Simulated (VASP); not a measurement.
SiGe, 4 atoms in the cell. It takes space group Pmma (No. 51, orthorhombic). Conventional cell: a = 3.925 Å, b = 3.931 Å, c = 5.537 Å, α = 90.00°, β = 90.00°, γ = 90.00°. Within 3.1 Å of Si (site symmetry mm2) lie 2 Si at 2.37 Å and 2 Ge at 2.40 Å. Ge (site symmetry mm2) has 2 Si at 2.40 Å and 2 Ge at 2.44 Å within 3.2 Å. 

* Program: VASP 6.6.1
* Task: single point
* Functional: PBE
* Potentials or basis: VASP PAW PBE potentials, release 64 (Si, Ge_d)
* Cutoff: 500 eV
* k mesh: 4 × 4 × 4
* Occupations: gaussian, width 0.01 eV
* Spin: no spin polarisation
* Dipole correction: no
* Further INCAR settings: ALGO = Normal; EDIFF = 1e-06; NBANDS = 26; ISYM = 0

Potentials or basis: VASP PAW PBE potentials, release 64 (Si, Ge_d).

The run is started by

```bash
$ cat potpaw_PBE.64/Si/POTCAR potpaw_PBE.64/Ge_d/POTCAR > POTCAR
$ mpirun -np 1 vasp_std > vasp.out
```

Hardware: 1 thread of Intel Xeon 8481C, on a shared host.

How long does it take, and how much memory?

Run time: 52 s on 1 thread of Intel Xeon 8481C (shared host), peak memory 0.22 GiB. Counts: scf iterations 12, k points 36.
